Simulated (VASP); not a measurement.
# Al4W3C4 (an interface model) in VASP: relaxation of the atoms with PBE

Aim: the relaxation of the atoms of Al4W3C4 (an interface model) with PBE.

All numbers are computed with VASP 6.6.1; they aren't measurements. Logs are shortened: lines on timing, memory, paths and dates and some standing lists are left out, and cuts for length are marked.

## (1) The cell of the first run

The cell holds layers of an interface, 11 atoms: a = 2.920 Å, b = 2.920 Å, c = 28.583 Å, α = 90.00°, β = 90.00°, γ = 120.00°.

## (2) Relaxation of the atoms, PBE

File INCAR:

```
SYSTEM = Al4W3C4
PREC     = Accurate       ! precision mode
ENCUT    = 520            ! plane-wave cutoff, eV
EDIFF    = 1E-7           ! SCF threshold, eV
ISMEAR   = 1              ! smearing method
SIGMA    = 0.1            ! smearing width, eV
LREAL    = .FALSE.        ! projectors in reciprocal space
LASPH    = .TRUE.         ! aspherical terms in the spheres
NELM     = 100            ! most SCF steps
ALGO     = Fast           ! electronic algorithm
ISIF     = 2              ! what is computed and relaxed
LWAVE    = .FALSE.        ! write WAVECAR
LCHARG   = .FALSE.        ! write CHGCAR
LDIPOL   = .TRUE.       
IDIPOL   = 3            
DIPOL    = 0.5 0.5 0.473
GGA      = PE             ! functional
IBRION   = 2              ! ionic algorithm
NSW      = 90             ! ionic steps
EDIFFG   = -0.08          ! ionic threshold
```

File KPOINTS:

```
Automatic mesh
0
G
  10 10 1
  0 0 0
```

File POSCAR:

```
Al4W3C4
1.0
    1.4602435389      2.5292160300      0.0000000000
   -2.9204870777      0.0000000000      0.0000000000
    0.0000000000      0.0000000000     28.5828597884
C W Al
4 3 4
Selective dynamics
Direct
    0.6666670000      0.3333330000      0.2099160142  F F F
    0.6666670000      0.3333330000      0.3096258607  T T T
    0.6666670000      0.3333330000      0.4093357072  T T T
    0.6666670000      0.3333330000      0.5090455537  T T T
    0.0000000000      0.0000000000      0.2597709374  T T T
    0.0000000000      0.0000000000      0.3594807839  T T T
    0.0000000000      0.0000000000      0.4591906304  T T T
    0.3333340000      0.6666660000      0.5510287565  T T T
    0.0000000000      1.0000000000      0.6307138329  T T T
    0.6666670000      0.3333330000      0.7103989094  T T T
    0.3333340000      0.6666660000      0.7900839858  T T T
```

Potentials or basis: VASP PAW PBE potentials, release 64 (C, W_sv, Al).

Command:

```bash
$ cat potpaw_PBE.64/C/POTCAR potpaw_PBE.64/W_sv/POTCAR potpaw_PBE.64/Al/POTCAR > POTCAR
$ mpirun -np 1 vasp_std > vasp.out
```

OUTCAR:

```text
SYSTEM = Al4W3C4
   PREC = Accurate
   ENCUT = 520
   EDIFF = 1E-7
   ISMEAR = 1
   LREAL = .FALSE.
   LASPH = .TRUE.
   NELM = 100
   ISIF = 2
   GGA = PE
   IBRION = 2
   NSW = 90
   EDIFFG = -0.08

 ion  position               nearest neighbor table
   1  0.667  0.333  0.210-   5 2.21   5 2.21   5 2.21
   2  0.667  0.333  0.310-   6 2.21   5 2.21   6 2.21   5 2.21   6 2.21   5 2.21
   3  0.667  0.333  0.409-   7 2.21   6 2.21   7 2.21   6 2.21   7 2.21   6 2.21
   4  0.667  0.333  0.509-   8 2.07   8 2.07   8 2.07   7 2.21   7 2.21   7 2.21
   5  0.000  0.000  0.260-   1 2.21   2 2.21   1 2.21   2 2.21   1 2.21   2 2.21   6 2.85
   6  0.000  0.000  0.359-   2 2.21   3 2.21   2 2.21   3 2.21   2 2.21   3 2.21   5 2.85   7 2.85

   7  0.000  0.000  0.459-   3 2.21   4 2.21   3 2.21   4 2.21   3 2.21   4 2.21   6 2.85   8 3.12
                             8 3.12   8 3.12
   8  0.333  0.667  0.551-   4 2.07   4 2.07   4 2.07   9 2.83   9 2.83   9 2.83   7 3.12   7 3.12
                             7 3.12
   9  0.000  0.000  0.631-   8 2.83  10 2.83   8 2.83  10 2.83  10 2.83   8 2.83
  10  0.667  0.333  0.710-  11 2.83   9 2.83  11 2.83   9 2.83  11 2.83   9 2.83
  11  0.333  0.667  0.790-  10 2.83  10 2.83  10 2.83

  LATTYP: Found a hexagonal cell.
 ALAT       =     2.9204871031
 C/A-ratio  =     9.7870179800

  Lattice vectors:

 A1 = (   1.4602435389,   2.5292160300,   0.0000000000)
 A2 = (  -2.9204870777,   0.0000000000,   0.0000000000)
 A3 = (   0.0000000000,   0.0000000000,  28.5828597884)

Analysis of symmetry for initial positions (statically):
=====================================================================
 Subroutine PRICEL returns:
 Original cell was already a primitive cell.

 Routine SETGRP: Setting up the symmetry group for a
 hexagonal supercell.

 Subroutine GETGRP returns: Found  6 space group operations
 (whereof  6 operations were pure point group operations)
 out of a pool of 24 trial point group operations.

The static configuration has the point symmetry C_3v.

Analysis of symmetry for dynamics (positions and initial velocities):
=====================================================================
 Subroutine PRICEL returns:
 Original cell was already a primitive cell.

 Routine SETGRP: Setting up the symmetry group for a
 hexagonal supercell.

 Subroutine GETGRP returns: Found  6 space group operations
 (whereof  6 operations were pure point group operations)
 out of a pool of 24 trial point group operations.

The dynamic configuration has the point symmetry C_3v.

Analysis of constrained symmetry for selective dynamics:
=====================================================================
 Subroutine PRICEL returns:
 Original cell was already a primitive cell.

 Routine SETGRP: Setting up the symmetry group for a
 hexagonal supercell.

 Subroutine GETGRP returns: Found  6 space group operations
 (whereof  6 operations were pure point group operations)
 out of a pool of 24 trial point group operations.

The constrained configuration has the point symmetry C_3v.

 Subroutine INISYM returns: Found  6 space group operations
 (whereof  6 operations are pure point group operations),
 and found     1 'primitive' translations

----------------------------------------------------------------------------------------

                                     Primitive cell

  volume of cell :     211.1285

  direct lattice vectors                    reciprocal lattice vectors
     1.460243539  2.529216030  0.000000000     0.000000000  0.395379433  0.000000000
    -2.920487078  0.000000000  0.000000000    -0.342408637  0.197689717  0.000000000
     0.000000000  0.000000000 28.582859788     0.000000000  0.000000000  0.034986002

  length of vectors
     2.920487103  2.920487078 28.582859788     0.395379433  0.395379436  0.034986002

  position of ions in fractional coordinates (direct lattice)
     0.666667000  0.333333000  0.209916014
     0.666667000  0.333333000  0.309625861
     0.666667000  0.333333000  0.409335707
     0.666667000  0.333333000  0.509045554
     0.000000000  0.000000000  0.259770937
     0.000000000  0.000000000  0.359480784
     0.000000000  0.000000000  0.459190630
     0.333334000  0.666666000  0.551028757
[... 68 lines left out ...]
 SYSTEM =  Al4W3C4
   PREC   = accura    normal or accurate (medium, high low for compatibility)
   ISTART =      0    job   : 0-new  1-cont  2-samecut
   ICHARG =      2    charge: 1-file 2-atom 10-const
   ISPIN  =      1    spin polarized calculation?
   LNONCOLLINEAR =      F non collinear calculations
   LSORBIT =      F    spin-orbit coupling
   LASPH  =      T    aspherical Exc in radial PAW
   ENCUT  =  520.0 eV  38.22 Ry    6.18 a.u.   5.43  5.43 53.15*2*pi/ulx,y,z
   NELM   =    100;   NELMIN=  2; NELMDL= -5     # of ELM steps
   EDIFF  = 0.1E-06   stopping-criterion for ELM
   LREAL  =      F    real-space projection
   EDIFFG = -.8E-01   stopping-criterion for IOM
   NSW    =     90    number of steps for IOM
   IBRION =      2    ionic relax: 0-MD 1-quasi-New 2-CG
   NFREE  =      1    steps in history (QN), initial steepest desc. (CG)
   ISIF   =      2    stress and relaxation
   ISYM   =      2    0-nonsym 1-usesym 2-fastsym
   POTIM  = 0.5000    time-step for ionic-motion
   TEBEG  =    0.0;   TEEND  =   0.0 temperature during run
   PSTRESS=    0.0 pullay stress
   NELECT =      70.0000    total number of electrons
   NUPDOWN=      -1.0000    fix difference up-down
   EMIN   =  10.00;   EMAX   =-10.00  energy-range for DOS
   EFERMI =   0.00;   METHOD = LEGACY
   ISMEAR =     1;   SIGMA  =   0.10  broadening in eV -4-tet -1-fermi 0-gaus
   EFERMI_NEDOS =   21; number of points for ismear=-14 and -15
   IALGO  =     68    algorithm
   IMIX   =      4    mixing-type and parameters
     AMIX     =   0.40;   BMIX     =  1.00
     AMIX_MAG =   1.60;   BMIX_MAG =  1.00
  volume/ion in A,a.u.               =      19.19       129.52
  Fermi-wavevector in a.u.,A,eV,Ry     =   1.133075  2.141201 17.467953  1.283858
  Thomas-Fermi vector in A             =   2.269777
   LORBIT       =      0    0 simple, 1 ext, 2 COOP (PROOUT), +10 PAW based schemes
   GGA     = PE    functional components
   LHFCALC =     F    Hartree Fock is set to
   AEXX    =    0.0000 exact exchange contribution
   IVDW    =     0    specifies the selected vdW correction
   LEPSILON=     F    determine dielectric tensor
   LRPA    =     F    only Hartree local field effects (RPA)
 conjugate gradient relaxation of ions
 non-spin polarized calculation
 RMM-DIIS sequential band-by-band and
 Methfessel and Paxton  Order N= 1 SIGMA  =   0.10
  energy-cutoff  :      520.00
  volume of cell :      211.13
 maximum number of plane-waves:      5781
 NGX is ok and might be reduce to    24
   NGX = 11   NGY = 11   NGZ =107

--------------------------------------- Ionic step        1  -------------------------------------------

 number of electron      70.0000006 magnetization

 Free energy of the ion-electron system (eV)
  ---------------------------------------------------
  ext. energy  EPLUGINS =         0.00000000
  ---------------------------------------------------
  free energy    TOTEN  =       -87.23100706 eV

  energy without entropy =      -87.22887042  energy(sigma->0) =      -87.23029484

------------------------ aborting loop because EDIFF is reached ----------------------------------------

  FORCE on cell =-STRESS in cart. coord.  units (eV):
  Direction    XX          YY          ZZ          XY          YZ          ZX
  --------------------------------------------------------------------------------------
  -------------------------------------------------------------------------------------
  Total        1.4249472      1.4249473     -8.6316012      0.0000000      0.0000000      0.0000000
  in kB       10.8134050     10.8134052    -65.5020747      0.0000000      0.0000000      0.0000000
  external PRESSURE =     -14.6250881 kB  Pullay stress =       0.0000000 kB
[... 26 lines left out ...]
  FREE ENERGIE OF THE ION-ELECTRON SYSTEM (eV)
  ---------------------------------------------------
  free  energy   TOTEN  =       -87.2310070560 eV

  energy  without entropy=      -87.2288704160  energy(sigma->0) =      -87.23029484

 dipolmoment           0.000000      0.000000      0.031854 electrons x Angstroem

--------------------------------------- Ionic step        2  -------------------------------------------

 number of electron      70.0000007 magnetization

------------------------ aborting loop because EDIFF is reached ----------------------------------------
[... 79 lines left out ...]
  FREE ENERGIE OF THE ION-ELECTRON SYSTEM (eV)
  ---------------------------------------------------
  free  energy   TOTEN  =       -87.9232581295 eV

  energy  without entropy=      -87.9195227784  energy(sigma->0) =      -87.92201301

[... ionic steps 4 to 29 ...]

--------------------------------------- Ionic step       30  -------------------------------------------

 number of electron      70.0000009 magnetization

------------------------ aborting loop because EDIFF is reached ----------------------------------------
[... 85 lines left out ...]
--------------------------------------- Ionic step       32  -------------------------------------------

 number of electron      70.0000004 magnetization

 dipolmoment           0.000000      0.000000     -0.090255 electrons x Angstroem

 Free energy of the ion-electron system (eV)
  ---------------------------------------------------
  ext. energy  EPLUGINS =         0.00000000
  ---------------------------------------------------
  free energy    TOTEN  =       -88.28738507 eV

  energy without entropy =      -88.28693603  energy(sigma->0) =      -88.28723539

 E-fermi :   4.1911     XC(G=0):  -8.1969

 val. band max:        4.1356913768   @ k =   0.0000   0.0000   0.0000
 cond. band min:       4.2024919168   @ k =   0.3000   0.2000   0.0000
 fundamental gap:      0.0668005400
 Fermi energy:         4.1910971455

 k-point     1 :       0.0000    0.0000    0.0000
  band No.  band energies     occupation
      1     -70.1390      2.00000
      2     -69.9886      2.00000
      3     -69.8743      2.00000
      4     -34.6304      2.00000
      5     -34.3166      2.00000
      6     -34.0647      2.00000
[... 619 lines left out ...]
     41       5.9814     -0.00000
     42       6.4951      0.00000

------------------------ aborting loop because EDIFF is reached ----------------------------------------

 vacuum level on the upper side and lower side of the slab       (xc-potential included)        -1.348         1.047

  FORCE on cell =-STRESS in cart. coord.  units (eV):
  Direction    XX          YY          ZZ          XY          YZ          ZX
  --------------------------------------------------------------------------------------
  -------------------------------------------------------------------------------------
  Total        5.7685111      5.7685112     -0.0665688      0.0000000      0.0000000      0.0000000
  in kB       43.7751275     43.7751285     -0.5051665      0.0000000      0.0000000      0.0000000
  external PRESSURE =      29.0150299 kB  Pullay stress =       0.0000000 kB
[... 26 lines left out ...]
  FREE ENERGIE OF THE ION-ELECTRON SYSTEM (eV)
  ---------------------------------------------------
  free  energy   TOTEN  =       -88.2873850657 eV

  energy  without entropy=      -88.2869360331  energy(sigma->0) =      -88.28723539

 reached required accuracy - stopping structural energy minimisation

 vacuum level on the upper side and lower side of the slab         7.798        10.202
```

Wall time 46 min (1 thread of Intel Xeon 6975P-C (Granite Rapids), shared host); peak memory 0.46 GiB.

Results:

- Free energy: -88.2874 eV
- Energy gained by relaxing: 96.0 meV/atom
- Ionic steps: 32
- Band gap on the k mesh: zero (bands 35 and 36 overlap by 1.24 eV)

Step by step:
| step | energy change (eV) | largest force on free atoms (eV/Å) | pressure (GPa) |
| --- | --- | --- | --- |
| 1 | 0.0000 | 5.5721 | -1.46 |
| 2 | -0.6520 | 1.2941 | -1.10 |
| 3 | -0.6923 | 0.9485 | -1.51 |
| 4 | -0.7698 | 0.6808 | -1.44 |
| 5 | -0.7707 | 0.6478 | -1.41 |
| 6 | -0.8122 | 0.5289 | -1.47 |
| 7 | -0.8161 | 0.6824 | -1.46 |
| 8 | -0.8521 | 0.4090 | -1.37 |
| 9 | -0.8728 | 0.8489 | -1.15 |
| 10 | -0.8982 | 0.7057 | -1.01 |
| 11 | -0.9403 | 0.4914 | -0.49 |
| 12 | -0.9427 | 0.5619 | -0.32 |
| 13 | -0.9604 | 0.4634 | -0.11 |
| 14 | -0.9700 | 0.5888 | 0.23 |
| 15 | -0.9869 | 0.1872 | 0.59 |
| 16 | -0.9900 | 0.2270 | 0.84 |
| 17 | -0.9943 | 0.1805 | 1.00 |
| 18 | -0.9944 | 0.2272 | 1.04 |
| 19 | -0.9994 | 0.1670 | 1.13 |
| 20 | -1.0092 | 0.2703 | 1.41 |
| 21 | -1.0061 | 0.6815 | 2.03 |
| 22 | -1.0117 | 0.4203 | 1.65 |
| 23 | -1.0147 | 0.3950 | 1.70 |
| 24 | -1.0225 | 0.3183 | 1.84 |
| 25 | -1.0318 | 0.2943 | 2.14 |
| 26 | -1.0241 | 0.8549 | 2.80 |
| 27 | -1.0333 | 0.3503 | 2.32 |
| 28 | -1.0394 | 0.2779 | 2.41 |
| 29 | -1.0434 | 0.4583 | 2.58 |
| 30 | -1.0503 | 0.2786 | 2.68 |
| 31 | -1.0551 | 0.1242 | 2.87 |
| 32 | -1.0564 | 0.0783 | 2.90 |

Final structure:
```xyz
11
Lattice="1.4602 2.5292 0.0000 -2.9205 0.0000 0.0000 0.0000 0.0000 28.5829" Properties=species:S:1:pos:R:3 pbc="T T T"
C     0.0000    1.6861    6.0000
C     0.0000    1.6861    8.6207
C     0.0000    1.6861   11.4271
C     0.0000    1.6861   14.2210
W     0.0000    0.0000    7.0975
W    -2.9205    0.0000   10.0074
W     0.0000    0.0000   12.8504
Al   -1.4602    0.8431   15.3398
Al    1.4602    2.5292   17.6152
Al    0.0000    1.6861   19.9134
Al   -1.4602    0.8431   22.2737
```

Caveat: spin-orbit coupling is left out, which moves the levels of the heavy elements.
